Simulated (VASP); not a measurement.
Input of a VASP 6.6.1 run:

File POSCAR:

```
Mg4Se3O
1.0
   -2.7885850918      2.7885850918      5.3988561810
    2.7885850918     -2.7885850918      5.3988561810
    2.7885850918      2.7885850918     -5.3988561810
O Mg Se
1 4 3
Direct
    0.0000000000      0.0000000000      0.0000000000
    0.6838837435      0.6838837435      0.5832853305
    0.8994015870      0.3161162565      0.0000000000
    0.1005984130      0.1005984130      0.4167146695
    0.3161162565      0.8994015870      0.0000000000
    0.2500000000      0.7500000000      0.5000000000
    0.5000000000      0.5000000000      0.0000000000
    0.7500000000      0.2500000000      0.5000000000
```

The input INCAR.step1:

```
ALGO = Normal ; EDIFF = 1E-4
ENCUT = 520 ; GGA = PE
ISMEAR = 0 ; LASPH = T
LCHARG = F ; LREAL = F
LWAVE = T ; NBANDS = 26
NELM = 80 ; PREC = Accurate
SIGMA = 0.01
```

The input INCAR.step2:

```
ALGO = Normal ; EDIFF = 1E-6
ENCUT = 520 ; ISIF = 2
ISMEAR = 0 ; ISTART = 1
LASPH = T ; LCHARG = F
LMIXTAU = T ; LREAL = F
LWAVE = F ; METAGGA = R2SCAN
NBANDS = 26 ; NELM = 80
PREC = Accurate ; SIGMA = 0.01
```

KPOINTS

```
k-points
0
Gamma
  6 6 6
```

Potentials or basis: VASP PAW PBE potentials, release 64 (O, Mg, Se).

The run is started by

```console
$ cat potpaw_PBE.64/O/POTCAR potpaw_PBE.64/Mg/POTCAR potpaw_PBE.64/Se/POTCAR > POTCAR
$ cp INCAR.step1 INCAR
$ mpirun -np 1 vasp_std > vasp.out
$ cp INCAR.step2 INCAR
$ mpirun -np 1 vasp_std > vasp.out
```

What does it give for the pressure?

1.8 GPa.

What does it give for the largest force?

0.017 eV/Å.

Forces in eV/Å, atoms in the order of the input:
```
O    0.000  0.000  0.000
Mg   0.001  0.001  0.017
Mg  -0.001  0.001 -0.017
Mg  -0.001 -0.001  0.017
Mg   0.001 -0.001 -0.017
Se   0.000  0.000  0.000
Se   0.000  0.000  0.000
Se   0.000  0.000  0.000
```

Caveat: the PAW data sets were made with another functional, which shifts forces and pressure a little.

Run time: the r2SCAN single point behind this (8 atoms in its input) took 6.9 min (wall time) on one MPI rank of Intel Xeon 6975P-C (Granite Rapids). The host was shared with other jobs, which can slow a run.
